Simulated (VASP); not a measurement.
# MgO (Fm-3m) in VASP: further runs

MgO is run at these levels: r2SCAN, PBE0; tasks: single point.

All numbers are computed with VASP 6.6.1; they aren't measurements. Logs are shortened: lines on timing, memory, paths and dates and some standing lists are left out, and cuts for length are marked.

## Step 1: The cell of the first run

The structure is cubic, space group Fm-3m (No. 225). Conventional cell: a = 4.204 Å, b = 4.204 Å, c = 4.204 Å, α = 90.00°, β = 90.00°, γ = 90.00°. Mg (site symmetry m-3m) has 6 O at 2.10 Å within 2.8 Å. O (site symmetry m-3m) has 6 Mg at 2.10 Å within 2.8 Å.

## Step 2: Single point, r2SCAN

Input file POSCAR:

```
MgO
1.0
    0.0000000000      2.1021674155      2.1021674155
    2.1021674155      0.0000000000      2.1021674155
    2.1021674155      2.1021674155      0.0000000000
Mg O
1 1
Direct
    0.0000000000      0.0000000000      0.0000000000
    0.5000000000      0.5000000000      0.5000000000
```

Input file INCAR.step1:

```
ALGO = Normal
EDIFF = 1E-4
ENCUT = 520
GGA = PE
ISMEAR = 0
LASPH = True
LCHARG = False
LREAL = False
LWAVE = True
NBANDS = 11
NELM = 80
PREC = Accurate
SIGMA = 0.01
```

Input file INCAR.step2:

```
ALGO = Normal
EDIFF = 1E-6
ENCUT = 520
ISIF = 2
ISMEAR = 0
ISTART = 1
LASPH = True
LCHARG = False
LMIXTAU = True
LREAL = False
LWAVE = False
METAGGA = R2SCAN
NBANDS = 11
NELM = 80
PREC = Accurate
SIGMA = 0.01
```

Input file KPOINTS:

```
k-points
0
Gamma
  8 8 8
```

Potentials or basis: VASP PAW PBE potentials, release 64 (Mg, O).

Run with:

```sh
$ cat potpaw_PBE.64/Mg/POTCAR potpaw_PBE.64/O/POTCAR > POTCAR
$ cp INCAR.step1 INCAR
$ mpirun -np 1 vasp_std > vasp.out
$ cp INCAR.step2 INCAR
$ mpirun -np 1 vasp_std > vasp.out
```

OUTCAR:

```text
EDIFF = 1E-6
   ENCUT = 520
   ISIF = 2
   ISMEAR = 0
   ISTART = 1
   LASPH = True
   LREAL = False
   METAGGA = R2SCAN
   NELM = 80
   PREC = Accurate

 ion  position               nearest neighbor table
   1  0.000  0.000  0.000-   2 2.10   2 2.10   2 2.10   2 2.10   2 2.10   2 2.10
   2  0.500  0.500  0.500-   1 2.10   1 2.10   1 2.10   1 2.10   1 2.10   1 2.10

  LATTYP: Found a face centered cubic cell.
 ALAT       =     4.2043348310

  Lattice vectors:

 A1 = (   0.0000000000,   2.1021674155,   2.1021674155)
 A2 = (   2.1021674155,   0.0000000000,   2.1021674155)
 A3 = (   2.1021674155,   2.1021674155,   0.0000000000)

Analysis of symmetry for initial positions (statically):
=====================================================================
 Subroutine PRICEL returns:
 Original cell was already a primitive cell.

 Routine SETGRP: Setting up the symmetry group for a
 face centered cubic supercell.

 Subroutine GETGRP returns: Found 48 space group operations
 (whereof 48 operations were pure point group operations)
 out of a pool of 48 trial point group operations.

The static configuration has the point symmetry O_h .

Analysis of symmetry for dynamics (positions and initial velocities):
=====================================================================
 Subroutine PRICEL returns:
 Original cell was already a primitive cell.

 Routine SETGRP: Setting up the symmetry group for a
 face centered cubic supercell.

 Subroutine GETGRP returns: Found 48 space group operations
 (whereof 48 operations were pure point group operations)
 out of a pool of 48 trial point group operations.

The dynamic configuration has the point symmetry O_h .

 Subroutine INISYM returns: Found 48 space group operations
 (whereof 48 operations are pure point group operations),
 and found     1 'primitive' translations

----------------------------------------------------------------------------------------

                                     Primitive cell

  volume of cell :      18.5794

  direct lattice vectors                    reciprocal lattice vectors
     0.000000000  2.102167415  2.102167415    -0.237849753  0.237849753  0.237849753
     2.102167415  0.000000000  2.102167415     0.237849753 -0.237849753  0.237849753
     2.102167415  2.102167415  0.000000000     0.237849753  0.237849753 -0.237849753

  length of vectors
     2.972913669  2.972913669  2.972913669     0.411967856  0.411967856  0.411967856

  position of ions in fractional coordinates (direct lattice)
     0.000000000  0.000000000  0.000000000
     0.500000000  0.500000000  0.500000000

[... 87 lines left out ...]
   NELECT =       8.0000    total number of electrons
   NUPDOWN=      -1.0000    fix difference up-down
   EMIN   =  10.00;   EMAX   =-10.00  energy-range for DOS
   EFERMI =   0.00;   METHOD = LEGACY
   ISMEAR =     0;   SIGMA  =   0.01  broadening in eV -4-tet -1-fermi 0-gaus
   EFERMI_NEDOS =   21; number of points for ismear=-14 and -15
   IALGO  =     38    algorithm
   IMIX   =      4    mixing-type and parameters
     AMIX     =   0.40;   BMIX     =  1.00
     AMIX_MAG =   1.60;   BMIX_MAG =  1.00
  volume/ion in A,a.u.               =       9.29        62.69
  Fermi-wavevector in a.u.,A,eV,Ry     =   1.236216  2.336109 20.792816  1.528229
  Thomas-Fermi vector in A             =   2.370833
   LORBIT       =      0    0 simple, 1 ext, 2 COOP (PROOUT), +10 PAW based schemes
   METAGGA = R2SCAN    functional components
   LHFCALC =     F    Hartree Fock is set to
   AEXX    =    0.0000 exact exchange contribution
   IVDW    =     0    specifies the selected vdW correction
   LEPSILON=     F    determine dielectric tensor
   LRPA    =     F    only Hartree local field effects (RPA)
 non-spin polarized calculation
 Gauss-broadening in eV      SIGMA  =   0.01
  energy-cutoff  :      520.00
  volume of cell :       18.58
 maximum number of plane-waves:       531
 NGX is ok and might be reduce to    24

 number of electron       8.0000004 magnetization

 Free energy of the ion-electron system (eV)
  ---------------------------------------------------
  ext. energy  EPLUGINS =         0.00000000
  ---------------------------------------------------
  free energy    TOTEN  =       -16.16108299 eV

  energy without entropy =      -16.16108299  energy(sigma->0) =      -16.16108299

 E-fermi :   2.8858     XC(G=0): -11.6234

 val. band max:        2.8164176140   @ k =   0.0000   0.0000   0.0000
 cond. band min:       8.4763653908   @ k =   0.0000   0.0000   0.0000
 fundamental gap:      5.6599477768
 Fermi energy:         2.8858419710

 k-point     1 :       0.0000    0.0000    0.0000
  band No.  band energies     occupation
      1     -15.4124      2.00000
      2       2.8164      2.00000
      3       2.8164      2.00000
      4       2.8164      2.00000
      5       8.4764      0.00000
      6      19.6823      0.00000
      7      19.6823      0.00000
      8      19.6823      0.00000
      9      23.8436      0.00000
     10      25.6170      0.00000
     11      25.6170      0.00000
[... 309 lines left out ...]
 k-point    24 :      -0.3750    0.2500    0.1250
  band No.  band energies     occupation
      1     -14.0031      2.00000
      2      -1.2021      2.00000
      3       0.8625      2.00000
      4       1.8031      2.00000
      5      13.4817      0.00000
      6      16.2039      0.00000
      7      17.5216      0.00000
      8      20.9891      0.00000
      9      24.6541      0.00000
     10      26.3891      0.00000
     11      30.6234      0.00000

 [... further k-points ...]

------------------------ aborting loop because EDIFF is reached ----------------------------------------

  FORCE on cell =-STRESS in cart. coord.  units (eV):
  Direction    XX          YY          ZZ          XY          YZ          ZX
  --------------------------------------------------------------------------------------
  -------------------------------------------------------------------------------------
  Total       -0.1317786     -0.1317786     -0.1317786      0.0000000     -0.0000000      0.0000000
  in kB      -11.3637968    -11.3637968    -11.3637968      0.0000000     -0.0000000      0.0000000
  external PRESSURE =     -11.3637968 kB  Pullay stress =       0.0000000 kB

 VOLUME and BASIS-vectors are now :
 -----------------------------------------------------------------------------
  energy-cutoff  :      520.00
  volume of cell :       18.58
      direct lattice vectors                 reciprocal lattice vectors
     0.000000000  2.102167415  2.102167415    -0.237849753  0.237849753  0.237849753
     2.102167415  0.000000000  2.102167415     0.237849753 -0.237849753  0.237849753
     2.102167415  2.102167415  0.000000000     0.237849753  0.237849753 -0.237849753

 POSITION                                       TOTAL-FORCE (eV/Angst)
 -----------------------------------------------------------------------------------
      0.00000      0.00000      0.00000         0.000000      0.000000      0.000000
      2.10217      2.10217      2.10217        -0.000000     -0.000000      0.000000
 -----------------------------------------------------------------------------------
    total drift:                               -0.000000     -0.000000      0.000000

  FREE ENERGIE OF THE ION-ELECTRON SYSTEM (eV)
  ---------------------------------------------------
  free  energy   TOTEN  =       -16.1610829892 eV

  energy  without entropy=      -16.1610829892  energy(sigma->0) =      -16.16108299
```

OSZICAR.step1:

```text
N       E                     dE             d eps       ncg     rms          rms(c)
DAV:   1     0.135339046439E+02    0.13534E+02   -0.46257E+03   734   0.648E+02
DAV:   2    -0.128738815308E+02   -0.26408E+02   -0.26004E+02   749   0.135E+02
DAV:   3    -0.134625722317E+02   -0.58869E+00   -0.58820E+00   758   0.175E+01
DAV:   4    -0.134639899648E+02   -0.14177E-02   -0.14177E-02   698   0.982E-01
DAV:   5    -0.134639944272E+02   -0.44624E-05   -0.44624E-05   711   0.535E-02    0.722E+00
DAV:   6    -0.119195388799E+02    0.15445E+01   -0.87429E+00   665   0.163E+01    0.221E+00
DAV:   7    -0.119080597288E+02    0.11479E-01   -0.51866E-02   695   0.207E+00    0.134E+00
DAV:   8    -0.119028963160E+02    0.51634E-02   -0.26970E-02   671   0.185E+00    0.230E-01
DAV:   9    -0.119025524719E+02    0.34384E-03   -0.52528E-04   722   0.160E-01    0.129E-01
DAV:  10    -0.119025525815E+02   -0.10962E-06   -0.45391E-04   659   0.158E-01
   1 F= -.11902553E+02 E0= -.11902553E+02  d E =-.583867E-20
```

Wall time 24 s (1 thread of Intel Xeon Platinum 8488C (Sapphire Rapids), shared host); peak memory 0.14 GiB.

What came out:

| Property | Result |
| --- | --- |
| Free energy | -16.1611 eV |
| Pressure | -1.1 GPa |
| Band gap on the k mesh | 5.66 eV |

Levels at points of the mesh, in eV from the valence-band top:
| k point | band 2 | band 3 | band 4 | band 5 | band 6 | band 7 |
| --- | --- | --- | --- | --- | --- | --- |
| (0.00, 0.00, 0.00) | 0.00 | 0.00 | 0.00 | 5.66 | 16.87 | 16.87 |
| (0.50, 0.00, 0.00) | -4.64 | -0.68 | -0.68 | 8.84 | 13.87 | 17.48 |
| (0.50, 0.50, 0.00) | -4.12 | -1.38 | -1.38 | 10.04 | 11.12 | 14.35 |

Caveat: the PAW data sets were made with another functional, which shifts forces and pressure a little.

## Step 3: Single point, PBE0

POSCAR is that of step 2.

Input file INCAR.step1:

```
  PREC = Accurate
  ENCUT = 520
  EDIFF = 1E-5
  ISMEAR = 0
  SIGMA = 0.01
  LREAL = False
  LASPH = True
  NELM = 100
  ALGO = Normal
  ISIF = 2
  LWAVE = True
  LCHARG = False
  GGA = PE
  NBANDS = 11
```

Input file INCAR.step2:

```
  PREC = Accurate
  ENCUT = 520
  EDIFF = 1E-7
  ISMEAR = 0
  SIGMA = 0.01
  LREAL = False
  LASPH = True
  NELM = 100
  ALGO = Normal
  ISIF = 2
  LWAVE = False
  LCHARG = False
  GGA = PE
  LHFCALC = True
  AEXX = 0.25
  PRECFOCK = Normal
  ISTART = 1
  NBANDS = 11
```

Input file KPOINTS:

```
regular mesh
0
Gamma
  8 8 8
```

Potentials or basis: VASP PAW PBE potentials, release 64 (Mg, O).

Run with:

```sh
$ cat potpaw_PBE.64/Mg/POTCAR potpaw_PBE.64/O/POTCAR > POTCAR
$ cp INCAR.step1 INCAR
$ mpirun -np 1 vasp_std > vasp.out
$ cp INCAR.step2 INCAR
$ mpirun -np 1 vasp_std > vasp.out
```

Wall time 37 min (1 thread of Intel Xeon Platinum 8488C (Sapphire Rapids), shared host); peak memory 0.16 GiB.

Results (log left out):

```yaml
Free_energy: -14.7876 eV
Pressure: -0.6 GPa
Band_gap_on_the_k_mesh: 7.24 eV
```

Levels at points of the mesh, in eV from the valence-band top:
```
           k point  band 1  band 2  band 3  band 4  band 5  band 6  band 7  band 8  band 9
(0.00, 0.00, 0.00)  -18.88    0.00    0.00    0.00    7.24   18.57   18.57   18.57   22.48
(0.50, 0.00, 0.00)  -17.51   -4.99   -0.73   -0.73   10.47   15.72   19.17   19.17   23.90
(0.50, 0.50, 0.00)  -17.23   -4.44   -1.49   -1.49   11.62   12.69   16.20   22.25   22.25
```

Caveat: the PAW data sets were made with another functional, which shifts forces and pressure a little.
